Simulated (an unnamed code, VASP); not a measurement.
**Mo: VASP beside the unnamed code**

```
Mo
1.0
     2.80390    0.00000    0.00000
    -1.40195    2.42825    0.00000
     0.00000    0.00000    2.68294
Mo
1
Cartesian
  0.0000 0.0000 1.3415
```

Change from the starting cell: strain +0.025 along x and y, +0.050 along z, atoms carried along.

Alike in both runs: task single point; functional PBEsol; k mesh 18 × 18 × 18; occupations gaussian, width 0.15 eV; no spin polarisation.

|  | VASP | unnamed code |
| --- | --- | --- |
| version | VASP 6.6.1 | unnamed code |
| potentials or method | VASP PAW PBE potentials, release 64 (Mo_sv) | scalar-relativistic, plane waves, PAW |
| plane-wave cutoff (eV) | 520 | 420 |
| valence electrons in the cell | 14 | 14 |

```csv
,VASP,unnamed code,unnamed code less VASP
gap on the k mesh at the Fermi level (eV),none,none,-
pressure (GPa),-20.0,-20.3,-0.30
"traceless stress, the component that is largest in VASP (GPa)",-7.38,-7.39,-0.006
```

VASP's potentials were made for PBE, not for PBEsol. A gap of «none» marks a metal or a gap that the smearing closes.

Run times:

- unnamed code: 4.7 s of wall time on 1 thread of an Arm Neoverse V1, started by `dft run input.yaml --threads 1 --pin off --max-ram 2560MiB --backend cpu --events-out ev --progress --plain --runs-dir out`.

Each time is that of a single run on a shared host, so it is rough. A run may also have computed things that aren't shown. The unnamed code was a development build. These times show the scale of the cost.
